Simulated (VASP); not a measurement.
# Ca32HO32 (a cell with a defect) in VASP: single point with PBEsol

Aim: the single point of Ca32HO32 (a cell with a defect) with PBEsol.

Everything below comes from runs of VASP 6.6.1. Logs are shortened: lines on timing, memory, paths and dates and some standing lists are left out, and cuts for length are marked.

**1. The cell of the first run**

The cell holds a defect, 65 atoms: a = 9.535 Å, b = 9.535 Å, c = 9.535 Å, α = 90.00°, β = 90.00°, γ = 90.00°.

**2. Single point, PBEsol**

INCAR

```
SYSTEM = Ca32HO32
PREC     = Accurate       ! precision mode
ENCUT    = 520            ! plane-wave cutoff, eV
EDIFF    = 1E-6           ! SCF threshold, eV
ISMEAR   = -1             ! smearing method
SIGMA    = 0.05           ! smearing width, eV
LREAL    = Auto         
LASPH    = .True.         ! aspherical terms in the spheres
NELM     = 80             ! most SCF steps
ALGO     = Normal         ! electronic algorithm
ISIF     = 2              ! what is computed and relaxed
LWAVE    = .False.        ! write WAVECAR
LCHARG   = .True.         ! write CHGCAR
GGA      = PS             ! functional
LELF     = .True.         ! ELF
LVHAR    = .True.       
NBANDS   = 294            ! bands
NELECT   = 512.0        
ISYM     = 0            
LUSENCCL = .False.
```

KPOINTS

```
Automatic mesh
0
Gamma
  1 1 1
  0.25 0.25 0.25
```

POSCAR

```
Ca32HO32
1.0
    9.5352000000      0.0000000000      0.0000000000
    0.0000000000      9.5352000000      0.0000000000
    0.0000000000      0.0000000000      9.5352000000
O Ca H
32 32 1
Direct
    0.2498200000      0.0010170000      0.9996630000
    0.2482850000      0.0011330000      0.4999520000
    0.2506770000      0.4995670000      0.0003270000
    0.2544950000      0.4957420000      0.5002560000
    0.7488120000      0.0013340000      0.9985470000
    0.7464960000      0.0037460000      0.4985660000
    0.7490910000      0.5003760000      0.9997670000
    0.7490790000      0.5019580000      0.5000350000
    0.9996550000      0.2506630000      0.9996200000
    0.9956160000      0.2505240000      0.4996960000
    0.9996650000      0.7504530000      0.9997740000
    0.9996430000      0.7506190000      0.4995400000
    0.4996330000      0.2505430000      0.9952840000
    0.4961310000      0.2541230000      0.4960220000
    0.4994950000      0.7505650000      0.9996590000
    0.4996140000      0.7549410000      0.4996550000
    0.9997020000      0.0010030000      0.2497490000
    0.9985080000      0.0013290000      0.7489070000
    0.0002000000      0.4994820000      0.2507190000
    0.9996890000      0.5004700000      0.7492380000
    0.4999590000      0.0010910000      0.2481860000
    0.4985270000      0.0038660000      0.7463480000
    0.5001180000      0.4953650000      0.2548320000
    0.4999520000      0.5019870000      0.7491140000
    0.2545660000      0.2499730000      0.2545290000
    0.2483060000      0.2502680000      0.7491150000
    0.2506660000      0.7499370000      0.2506290000
    0.2498110000      0.7505930000      0.7492380000
    0.7491260000      0.2501670000      0.2482180000
    0.7465180000      0.2516440000      0.7464860000
    0.7490970000      0.7504680000      0.2498350000
    0.7488040000      0.7516900000      0.7488870000
    0.9993350000      0.9996570000      0.9993470000
    0.9971210000      0.9983020000      0.4993060000
    0.0001890000      0.5014920000      0.0002870000
    0.9989990000      0.5027830000      0.4996700000
    0.4993020000      0.9982240000      0.9969180000
    0.4977690000      0.9958010000      0.4976960000
    0.4996090000      0.5027890000      0.9988800000
    0.5044120000      0.5198710000      0.5045640000
    0.2474070000      0.2505850000      0.9988770000
    0.2309280000      0.2458430000      0.5043840000
    0.2486460000      0.7499560000      0.0002580000
    0.2473840000      0.7513220000      0.4996430000
    0.7520150000      0.2508690000      0.9969900000
    0.7546450000      0.2524950000      0.4977550000
    0.7505060000      0.7508340000      0.9993790000
    0.7519920000      0.7532580000      0.4993870000
    0.2492200000      0.0002090000      0.2492140000
    0.2480790000      0.9998630000      0.7503560000
    0.2512010000      0.4988700000      0.2513660000
    0.2492290000      0.5009990000      0.7499770000
    0.7504470000      0.9997760000      0.2481270000
    0.7488690000      0.0014640000      0.7487640000
    0.7498690000      0.5008360000      0.2494050000
    0.7504460000      0.5021030000      0.7504510000
    0.9989690000      0.2505660000      0.2474710000
    0.9971630000      0.2509200000      0.7519100000
    0.0001830000      0.7499550000      0.2487410000
    0.9993190000      0.7508890000      0.7505840000
    0.5044450000      0.2456230000      0.2303530000
    0.4977870000      0.2525170000      0.7544600000
    0.4996030000      0.7513570000      0.2474330000
    0.4993070000      0.7532890000      0.7519690000
    0.4375430000      0.3137960000      0.4362490000
```

Potentials or basis: VASP PAW PBE potentials, release 64 (O, Ca_sv, H).

Launch:

```bash
> cat potpaw_PBE.64/O/POTCAR potpaw_PBE.64/Ca_sv/POTCAR potpaw_PBE.64/H/POTCAR > POTCAR
> mpirun -np 1 vasp_std > vasp.out
```

OUTCAR:

```text
SYSTEM = Ca32HO32
   PREC = Accurate
   ENCUT = 520
   EDIFF = 1E-6
   ISMEAR = -1
   LREAL = Auto
   LASPH = .True.
   NELM = 80
   ISIF = 2
   GGA = PS
   NELECT = 512.0
   ISYM = 0

 ion  position               nearest neighbor table
   1  0.250  0.001  1.000-  50 2.38  37 2.38  49 2.38  41 2.38  33 2.39  43 2.39
   2  0.248  0.001  0.500-  42 2.34  38 2.38  44 2.38  50 2.39  49 2.39  34 2.40
   3  0.251  0.500  0.000-  39 2.37  41 2.37  52 2.39  43 2.39  35 2.39  51 2.39
   4  0.254  0.496  0.500-  51 2.37  52 2.38  42 2.39  40 2.39  36 2.44  44 2.44
   5  0.749  0.001  0.999-  37 2.38  45 2.38  53 2.38  54 2.38  47 2.39  33 2.39
   6  0.746  0.004  0.499-  38 2.37  46 2.37  54 2.39  53 2.39  48 2.39  34 2.39
   7  0.749  0.500  1.000-  56 2.38  39 2.38  45 2.38  55 2.38  47 2.39  35 2.39
   8  0.749  0.502  0.500-  40 2.34  46 2.38  36 2.38  56 2.39  55 2.39  48 2.40
   9  1.000  0.251  1.000-  45 2.36  58 2.36  41 2.36  57 2.36  35 2.39  33 2.39
  10  0.996  0.251  0.500-  42 2.24  46 2.30  58 2.40  34 2.41  57 2.41  36 2.41
  11  1.000  0.750  1.000-  35 2.37  59 2.37  43 2.37  47 2.38  60 2.38  33 2.38
  12  1.000  0.751  0.500-  48 2.36  34 2.36  44 2.36  36 2.36  59 2.39  60 2.39
  13  0.500  0.251  0.995-  61 2.24  62 2.30  41 2.41  39 2.41  37 2.41  45 2.41
  14  0.496  0.254  0.496-  65 0.98  38 2.46  62 2.46  46 2.47  42 2.53  61 2.54  40 2.54
  15  0.499  0.751  1.000-  37 2.36  64 2.36  63 2.36  39 2.36  43 2.39  47 2.39
  16  0.500  0.755  0.500-  40 2.24  38 2.30  63 2.41  44 2.41  64 2.41  48 2.41
  17  1.000  0.001  0.250-  53 2.38  49 2.38  57 2.38  34 2.38  33 2.39  59 2.39
  18  0.999  0.001  0.749-  50 2.38  58 2.38  34 2.38  54 2.38  60 2.39  33 2.39
  19  0.000  0.499  0.251-  57 2.37  36 2.37  55 2.39  35 2.39  59 2.39  51 2.39
  20  1.000  0.500  0.749-  56 2.38  52 2.38  58 2.38  36 2.38  60 2.39  35 2.39
[... 42 lines left out ...]
  63  0.500  0.751  0.247-  15 2.36  27 2.37  31 2.38  21 2.38  16 2.41  23 2.44
  64  0.499  0.753  0.752-  15 2.36  32 2.38  28 2.38  22 2.39  24 2.40  16 2.41
  65  0.438  0.314  0.436-  14 0.98

IMPORTANT INFORMATION: All symmetrisations will be switched off!
NOSYMM: (Re-)initialisation of all symmetry stuff for point group C_1.

----------------------------------------------------------------------------------------

                                     Primitive cell

  volume of cell :     866.9408

  direct lattice vectors                    reciprocal lattice vectors
     9.535200000  0.000000000  0.000000000     0.104874570  0.000000000  0.000000000
     0.000000000  9.535200000  0.000000000     0.000000000  0.104874570  0.000000000
     0.000000000  0.000000000  9.535200000     0.000000000  0.000000000  0.104874570

  length of vectors
     9.535200000  9.535200000  9.535200000     0.104874570  0.104874570  0.104874570

  position of ions in fractional coordinates (direct lattice)
     0.249820000  0.001017000  0.999663000
     0.248285000  0.001133000  0.499952000
     0.250677000  0.499567000  0.000327000
     0.254495000  0.495742000  0.500256000
     0.748812000  0.001334000  0.998547000
     0.746496000  0.003746000  0.498566000
[... 57 lines left out ...]
     0.499307000  0.753289000  0.751969000
     0.437543000  0.313796000  0.436249000

  ion indices of the primitive-cell ions
   primitive index   ion index
                 1           1
                 2           2
                 3           3
                 4           4
                 5           5
                 6           6
[... 57 lines left out ...]
                64          64
                65          65

----------------------------------------------------------------------------------------

 KPOINTS: Automatic mesh

Automatic generation of k-mesh.
 Grid dimensions read from file:
 generate k-points for:    1    1    1

 Generating k-lattice:

  Cartesian coordinates                     Fractional coordinates (reciprocal lattice)
     0.104874570  0.000000000  0.000000000     1.000000000  0.000000000  0.000000000
     0.000000000  0.104874570  0.000000000     0.000000000  1.000000000  0.000000000
     0.000000000  0.000000000  0.104874570     0.000000000  0.000000000  1.000000000

  Length of vectors
     0.104874570  0.104874570  0.104874570

  Shift w.r.t. Gamma in fractional coordinates (k-lattice)
     0.250000000  0.250000000  0.250000000

 Subroutine IBZKPT returns following result:
 ===========================================

 Found      4 irreducible k-points:

 Following reciprocal coordinates:
            Coordinates               Weight
  0.250000  0.250000  0.250000      2.000000
 -0.250000  0.250000  0.250000      2.000000
 -0.250000 -0.250000  0.250000      2.000000
  0.250000 -0.250000  0.250000      2.000000
   k-points           NKPTS =      4   k-points in BZ     NKDIM =      4   number of bands    NBANDS=    294
   number of dos      NEDOS =    301   number of ions     NIONS =     65
   total plane-waves  NPLWV = 373248
   dimension x,y,z NGX =    72 NGY =   72 NGZ =   72
   dimension x,y,z NGXF=   144 NGYF=  144 NGZF=  144
   ions per type =              32  32   1
   NGX,Y,Z   is equivalent  to a cutoff of  12.55, 12.55, 12.55 a.u.
   NGXF,Y,Z  is equivalent  to a cutoff of  25.11, 25.11, 25.11 a.u.
 SYSTEM =  Ca32HO32
   PREC   = accura    normal or accurate (medium, high low for compatibility)
   ISTART =      0    job   : 0-new  1-cont  2-samecut
   ICHARG =      2    charge: 1-file 2-atom 10-const
   ISPIN  =      1    spin polarized calculation?
   LNONCOLLINEAR =      F non collinear calculations
   LSORBIT =      F    spin-orbit coupling
   LASPH  =      T    aspherical Exc in radial PAW
   ENCUT  =  520.0 eV  38.22 Ry    6.18 a.u.  17.73 17.73 17.73*2*pi/ulx,y,z
   NELM   =     80;   NELMIN=  2; NELMDL= -5     # of ELM steps
   EDIFF  = 0.1E-05   stopping-criterion for ELM
   LREAL  =      T    real-space projection
   EDIFFG = 0.1E-04   stopping-criterion for IOM
   NSW    =      0    number of steps for IOM
   IBRION =     -1    ionic relax: 0-MD 1-quasi-New 2-CG
   NFREE  =      0    steps in history (QN), initial steepest desc. (CG)
   ISIF   =      2    stress and relaxation
   ISYM   =      0    0-nonsym 1-usesym 2-fastsym
   POTIM  = 0.5000    time-step for ionic-motion
   TEBEG  =    0.0;   TEEND  =   0.0 temperature during run
   PSTRESS=    0.0 pullay stress
   NELECT =     512.0000    total number of electrons
   NUPDOWN=      -1.0000    fix difference up-down
   EMIN   =  10.00;   EMAX   =-10.00  energy-range for DOS
   EFERMI =   0.00;   METHOD = LEGACY
   ISMEAR =    -1;   SIGMA  =   0.05  broadening in eV -4-tet -1-fermi 0-gaus
   EFERMI_NEDOS =   21; number of points for ismear=-14 and -15
   IALGO  =     38    algorithm
   IMIX   =      4    mixing-type and parameters
     AMIX     =   0.40;   BMIX     =  1.00
     AMIX_MAG =   1.60;   BMIX_MAG =  1.00
  volume/ion in A,a.u.               =      13.34        90.01
  Fermi-wavevector in a.u.,A,eV,Ry     =   1.373520  2.595577 25.668172  1.886557
  Thomas-Fermi vector in A             =   2.499030
   LORBIT       =      0    0 simple, 1 ext, 2 COOP (PROOUT), +10 PAW based schemes
   GGA     = PS    functional components
   LHFCALC =     F    Hartree Fock is set to
   AEXX    =    0.0000 exact exchange contribution
   IVDW    =     0    specifies the selected vdW correction
   LEPSILON=     F    determine dielectric tensor
   LRPA    =     F    only Hartree local field effects (RPA)
 non-spin polarized calculation
  energy-cutoff  :      520.00
  volume of cell :      866.94
 maximum number of plane-waves:     23336
 NGX is ok and might be reduce to    70

 number of electron     511.9999893 magnetization

 Free energy of the ion-electron system (eV)
  ---------------------------------------------------
  ext. energy  EPLUGINS =         0.00000000
  ---------------------------------------------------
  free energy    TOTEN  =      -435.84740069 eV

  energy without entropy =     -435.84740069  energy(sigma->0) =     -435.84740069

 E-fermi :   3.4161     XC(G=0): -10.8508

 val. band max:        2.1557413726   @ k =  -0.2500  -0.2500   0.2500
 cond. band min:       6.3117486244   @ k =   0.2500  -0.2500   0.2500
 fundamental gap:      4.1560072519
 Fermi energy:         3.4160829592

 k-point     1 :       0.2500    0.2500    0.2500
  band No.  band energies     occupation
      1     -34.9948      2.00000
      2     -34.9683      2.00000
      3     -34.9679      2.00000
      4     -34.9626      2.00000
      5     -34.9478      2.00000
      6     -34.9461      2.00000
[... 1073 lines left out ...]
    267       7.8253      0.00000
    268       7.8255      0.00000
 [bands above 268 left out]

------------------------ aborting loop because EDIFF is reached ----------------------------------------

  FORCE on cell =-STRESS in cart. coord.  units (eV):
  Direction    XX          YY          ZZ          XY          YZ          ZX
  --------------------------------------------------------------------------------------
  -------------------------------------------------------------------------------------
  Total        0.4806401      0.5276756      0.5431075      1.4023160      1.4653455     -1.4069994
  in kB        0.8882621      0.9751877      1.0037070      2.5915945      2.7080782     -2.6002498
  external PRESSURE =       0.9557189 kB  Pullay stress =       0.0000000 kB

 VOLUME and BASIS-vectors are now :
 -----------------------------------------------------------------------------
  energy-cutoff  :      520.00
  volume of cell :      866.94
      direct lattice vectors                 reciprocal lattice vectors
     9.535200000  0.000000000  0.000000000     0.104874570  0.000000000  0.000000000
     0.000000000  9.535200000  0.000000000     0.000000000  0.104874570  0.000000000
     0.000000000  0.000000000  9.535200000     0.000000000  0.000000000  0.104874570

 POSITION                                       TOTAL-FORCE (eV/Angst)
 -----------------------------------------------------------------------------------
      2.38208      0.00970      9.53199        -0.010280     -0.011283     -0.002513
      2.36745      0.01080      4.76714        -0.003818     -0.014862     -0.001409
      2.39026      4.76347      0.00312        -0.013853      0.009347     -0.007713
      2.42666      4.72700      4.77004        -0.007891      0.010166     -0.000080
      7.14007      0.01272      9.52135         0.008525     -0.005742     -0.002887
      7.11799      0.03572      4.75393         0.013091     -0.008143      0.001697
[... 57 lines left out ...]
      4.76099      7.18276      7.17017        -0.001387      0.002178     -0.005147
      4.17206      2.99211      4.15972        -0.080731      0.075411     -0.072243
 -----------------------------------------------------------------------------------
    total drift:                                0.001710     -0.003332      0.003109

  FREE ENERGIE OF THE ION-ELECTRON SYSTEM (eV)
  ---------------------------------------------------
  free  energy   TOTEN  =      -435.8474006869 eV

  energy  without entropy=     -435.8474006868  energy(sigma->0) =     -435.84740069
```

Wall time 2.7 min (1 × NVIDIA H100 80GB with 1 thread of AMD EPYC 7R13 (Zen 3), shared host); peak memory 2.1 GiB.

What came out:

| Item | Value |
| --- | --- |
| Free energy | -435.8474 eV |
| Largest force | 0.143 eV/Å |

Forces in eV/Å, atoms in the order of the input:
```
O   -0.010 -0.011 -0.003
O   -0.004 -0.015 -0.001
O   -0.014  0.009 -0.008
O   -0.008  0.010  0.000
O    0.009 -0.006 -0.003
O    0.013 -0.008  0.002
O    0.016  0.008 -0.003
O    0.017  0.003  0.001
O   -0.001  0.000 -0.001
O   -0.025  0.006 -0.005
O    0.001  0.000 -0.001
O   -0.001 -0.001  0.001
O   -0.001  0.003 -0.018
O    0.081 -0.082  0.085
O    0.002  0.000 -0.001
O   -0.001  0.016 -0.002
O   -0.003 -0.012 -0.004
O    0.001 -0.003  0.002
O   -0.003  0.013 -0.011
O    0.000  0.005  0.012
O    0.001 -0.017 -0.002
O    0.005 -0.015  0.015
O   -0.001  0.016 -0.015
O    0.000  0.005  0.016
O   -0.010  0.002 -0.011
O   -0.004  0.002  0.013
O   -0.014  0.003 -0.007
O   -0.009 -0.002  0.010
O    0.016  0.002  0.001
O    0.012  0.001  0.007
O    0.014  0.002 -0.007
O    0.008  0.002  0.006
Ca   0.002  0.010  0.002
Ca  -0.003  0.007  0.000
Ca   0.001 -0.011  0.001
Ca   0.003 -0.007  0.001
Ca   0.000  0.008 -0.001
Ca  -0.001  0.010  0.000
Ca   0.000 -0.009  0.012
Ca  -0.007 -0.018 -0.009
Ca   0.009 -0.001  0.009
Ca   0.007  0.009 -0.010
Ca   0.013  0.001  0.000
Ca   0.010 -0.004  0.001
Ca  -0.008  0.000 -0.002
Ca  -0.018 -0.001  0.000
Ca  -0.010 -0.001  0.003
Ca  -0.008  0.000 -0.004
Ca   0.010  0.016  0.007
Ca   0.012  0.005 -0.004
Ca   0.021 -0.012  0.009
Ca   0.009 -0.006 -0.011
Ca  -0.010  0.008  0.006
Ca  -0.008  0.003 -0.001
Ca  -0.013 -0.002  0.001
Ca  -0.010 -0.008 -0.008
Ca   0.007 -0.002  0.004
Ca  -0.007 -0.001 -0.004
Ca   0.000 -0.002  0.009
Ca   0.003 -0.001 -0.009
Ca  -0.007  0.008  0.012
Ca  -0.001  0.000 -0.013
Ca   0.001 -0.011  0.007
Ca  -0.001  0.002 -0.005
H   -0.081  0.075 -0.072
```

Caveat: the cell carries a net charge on a neutralising background, which shifts energy and pressure; the cell is charged against a uniform background, so pressure and absolute levels hang on convention; the PAW data sets were made with another functional, which shifts forces and pressure a little.
